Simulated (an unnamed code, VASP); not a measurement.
CsPbCl3: VASP beside the unnamed code

File INCAR:

```
PREC     = Accurate       # precision mode
ENCUT    = 520            # plane-wave cutoff, eV
EDIFF    = 1E-6           # SCF threshold, eV
ISMEAR   = 0              # smearing method
SIGMA    = 0.05           # smearing width, eV
LREAL    = F              # projectors in reciprocal space
LASPH    = T              # aspherical terms in the spheres
NELM     = 80             # most SCF steps
ALGO     = Normal         # electronic algorithm
ISIF     = 2              # what is computed and relaxed
LWAVE    = F              # write WAVECAR
LCHARG   = F              # write CHGCAR
GGA      = PE             # functional
NBANDS   = 30             # bands
```

KPOINTS

```
regular mesh
0
Gamma
  6 6 6
```

The input POSCAR:

```
CsPbCl3
1.0
    5.6815788331      0.6831223817      0.6831223817
    0.6831223817      5.6815788331      0.6831223817
    0.6831223817      0.6831223817      5.6815788331
Cs Pb Cl
1 1 3
Direct
    0.0000000000      0.0000000000      0.0000000000
    0.5000000000      0.5000000000      0.5000000000
    0.0000000000      0.5000000000      0.5000000000
    0.5000000000      0.0000000000      0.5000000000
    0.5000000000      0.5000000000      0.0000000000
```

Input for the unnamed code:

```yaml
crystal:
  lattice:
    - [5.6815788331, 0.6831223817, 0.6831223817]
    - [0.6831223817, 5.6815788331, 0.6831223817]
    - [0.6831223817, 0.6831223817, 5.6815788331]
  atoms:
    - { symbol: Cs, position: [0.0, 0.0, 0.0] }
    - { symbol: Pb, position: [0.5, 0.5, 0.5] }
    - { symbol: Cl, position: [0.0, 0.5, 0.5] }
    - { symbol: Cl, position: [0.5, 0.0, 0.5] }
    - { symbol: Cl, position: [0.5, 0.5, 0.0] }
basis:
  ecutwfc: 420
kpoints:
  mp_grid: { grid: [6, 6, 6] }
hamiltonian:
  xc: pbe
scf:
  occupations: { method: gaussian, width: 0.05 }
output:
  forces: true
  stress: true
  eigenvalues: true
```

Alike in both runs: task single point; functional PBE; k mesh 6 × 6 × 6; occupations gaussian, width 0.05 eV; no spin polarisation.

```csv
,VASP,unnamed code
version,VASP 6.6.1,unnamed code
potentials or method,"VASP PAW PBE potentials, release 64 (Cs_sv, Pb_d, Cl)","scalar-relativistic, plane waves, PAW"
plane-wave cutoff (eV),520,420
valence electrons in the cell,44,44
```

```csv
,VASP,unnamed code,unnamed code less VASP
gap on the k mesh at the Fermi level (eV),1.96,1.96,-0.004
least direct gap on the mesh (eV),1.96,1.96,-0.004
pressure (GPa),1.3,1.3,+0.03
"traceless stress, the component that is largest in VASP (GPa)",-1.63,-1.61,+0.012
```

Spin-orbit coupling is off throughout.

Cost of the runs:

- unnamed code: 11 s of wall time on 1 thread of an Arm Neoverse V1, started by `dft run input.yaml --threads 1 --pin off --max-ram 2560MiB --backend cpu --events-out ev --progress --plain --runs-dir out`.

Each run was timed once on a host shared with other jobs, which can slow it. A run may also have computed things that aren't shown. The unnamed code was a development build.
